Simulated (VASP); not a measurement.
Crystal: InSe2.

```
CELL_PARAMETERS angstrom
3.92708 -0.05184 0.04150
-0.05184 3.86016 0.01386
0.10256 0.03425 9.69354
ATOMIC_POSITIONS crystal
In 0.02074 0.50400 0.70641
In 0.50419 0.02990 0.28292
Se 0.99386 0.52093 0.37688
Se 0.48230 0.05481 0.62935
Se 0.97849 0.96352 0.00431
Se 0.49894 0.46468 0.98522
```

Base run:

* Program: VASP 6.6.1
* Functional: PBEsol
* Potentials or basis: VASP PAW PBE potentials, release 64 (In_d, Se)
* Cutoff: 520 eV
* k mesh: 6 × 6 × 2
* Occupations: gaussian, width 0.1 eV
* Spin: no spin polarisation

Its results: pressure -3.2 GPa; largest force 0.636 eV/Å.

Task: The run is repeated on the same cell with these changes: k mesh from 6 × 6 × 2 to 1 × 1 × 1. What comes out?

Result: Pressure 13.0 GPa; largest force 3.199 eV/Å.

Caveats: some runs use coarse meshes; the PAW data sets were made with another functional, which shifts forces and pressure a little; the cell stands under tension (at least some runs).

Of two timed runs behind this (PBEsol single point; inputs of 6 atoms), the shorter took 24 s of wall time and the longer 2.8 min, on one MPI rank of Intel Xeon 8481C. Launch command of the longer: `mpirun -np 1 vasp_std > vasp.out`. The hosts were shared with other jobs.
